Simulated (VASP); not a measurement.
**W3O: single point with PBE**

The system is W3O, a slab with vacuum.

```
CELL_PARAMETERS angstrom
2.75716 0.00000 0.00000
-0.91905 2.59948 0.00000
0.00000 0.00000 19.85622
ATOMIC_POSITIONS crystal
W 0.50000 0.50000 0.20145
W 0.00000 0.00000 0.31114
W 0.50000 0.50000 0.42084
O 0.66667 0.66667 0.50390
```

- Program: VASP 6.6.1
- Task: single point
- Functional: PBE
- Potentials or basis: VASP PAW PBE potentials, release 64 (W_sv, O_h)
- Cutoff: 1000 eV
- k mesh: 10 × 10 × 1
- Occupations: gaussian, width 0.1 eV
- Spin: no spin polarisation
- Dipole correction: yes
- Further INCAR settings: ALGO = Normal; EDIFF = 1e-06; NBANDS = 32; NELMDL = -8

```yaml
Largest_force: 1.965 eV/Å
Band_gap_on_the_k_mesh: zero (bands 24 and 25 overlap by 1.69 eV)
```

Forces in eV/Å, atoms in the order of the input:
```
W    0.120  0.169  0.269
W   -0.369 -0.522 -1.858
W    0.191  0.269  1.176
O    0.059  0.084  0.413
```

Levels at points of the mesh, in eV from the Fermi level:
```csv
k point,band 20,band 21,band 22,band 23,band 24,band 25,band 26,band 27,band 28,band 29
"(0.00, 0.00, 0.00)",-2.85,-1.82,-1.28,-1.26,-0.67,-0.46,0.72,1.47,1.64,2.17
"(0.50, 0.00, 0.00)",-2.89,-2.47,-1.99,-0.64,0.73,1.61,2.14,2.51,2.62,2.82
"(0.50, 0.50, 0.00)",-3.47,-2.43,-2.23,0.39,1.09,1.28,2.16,3.61,3.63,4.86
```

It took 9.2 min on 1 thread of Intel(R) Xeon(R) Platinum 8488C (Sapphire Rapids) (shared host), peak memory 0.61 GiB.

Caveat: spin-orbit coupling is left out, which moves the levels of the heavy elements.
